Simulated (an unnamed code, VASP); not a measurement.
**One calculation of W, two programs**

```xyz
1
Lattice="0.0000 2.0300 2.0300 2.0300 0.0000 2.0300 2.0300 2.0300 0.0000" Properties=species:S:1:pos:R:3 pbc="T T T"
W     0.0000    0.0000    0.0000
```

Alike in both runs: task single point; functional HF; k mesh 6 × 6 × 6; occupations fermi-dirac, width 0.05 eV; no spin polarisation.

|  | VASP | unnamed code |
| --- | --- | --- |
| version | VASP 6.6.1 | unnamed code |
| potentials or method | VASP PAW PBE potentials, release 64 (W_sv) | unnamed-code PAW |
| plane-wave cutoff (eV) | 450 | 420 |
| valence electrons in the cell | 14 | 14 |

```csv
,VASP,unnamed code,unnamed code less VASP
gap on the k mesh at the Fermi level (eV),none,none,-
pressure (GPa),-3.8,-1.6,+2.19
```

VASP's potentials were made for PBE, not for HF. A gap of «none» marks a metal or a gap that the smearing closes.

The k mesh is coarse, so the values compare programs but aren't converged. Neither program's run includes spin-orbit coupling.

Cost of the runs:

- unnamed code: 8.1 s of wall time on 2 threads of an Arm Neoverse V1, started by `dft run input.yaml --threads 2 --pin off --max-ram 5632MiB --backend cpu --events-out ev --progress --plain --runs-dir out`.

Each time is that of a single run on a shared host, so it is rough. A run may also have computed things that aren't shown. The unnamed code was a development build. These times show the scale of the cost.
